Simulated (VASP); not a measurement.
# MoW2C4: single point with PBE

MoW2C4:

```
Mo W C
1.0
    -2.13919    2.13919    4.25666
     2.13919   -2.13919    4.25666
     2.13919    2.13919   -4.25666
Mo W C
1 2 4
Direct
  0.00000 0.00000 0.00000
  0.25000 0.75000 0.50000
  0.75000 0.25000 0.50000
  0.73918 0.73918 0.00000
  0.26082 0.26082 0.00000
  0.00000 0.50000 0.50000
  0.50000 0.00000 0.50000
```

The cell was built from a structure type or drawn by symmetry, and may not be a known phase.

```
Program                : VASP 6.6.1
Task                   : single point
Functional             : PBE
Potentials or basis    : VASP PAW PBE potentials, release 64 (Mo_sv, W_sv, C)
Cutoff                 : 600 eV
k mesh                 : 5 × 5 × 5
Occupations            : gaussian, width 0.2 eV
Spin                   : no spin polarisation
Dipole correction      : no
Further INCAR settings : ALGO = Normal; EDIFF = 1e-06; NBANDS = 38
```

| Property | Result |
| --- | --- |
| Pressure | -0.1 GPa |
| Largest force | 0.023 eV/Å |
| Band gap on the k mesh | zero (bands 29 and 30 overlap by 2.01 eV) |

Forces on the atoms (eV/Å):
```
Mo   0.000  0.000  0.000
W    0.000  0.000  0.000
W    0.000  0.000  0.000
C    0.000  0.000  0.023
C    0.000  0.000 -0.023
C    0.000  0.000  0.000
C    0.000  0.000  0.000
```

Stress tensor (GPa, compression positive):
```
-0.24  0.00  0.00
 0.00 -0.24  0.00
 0.00  0.00  0.21
```

Levels at points of the mesh, in eV from the Fermi level:
```
           k point  band 27  band 28  band 29  band 30  band 31  band 32
(0.00, 0.00, 0.00)    -0.94    -0.94    -0.26     0.58     0.77     0.89
```

It took 75 s on 1 thread of Intel(R) Xeon(R) Platinum 8559C (Emerald Rapids), with other jobs on the host, peak memory 0.28 GiB.

Caveat: spin-orbit coupling is left out, which moves the levels of the heavy elements.
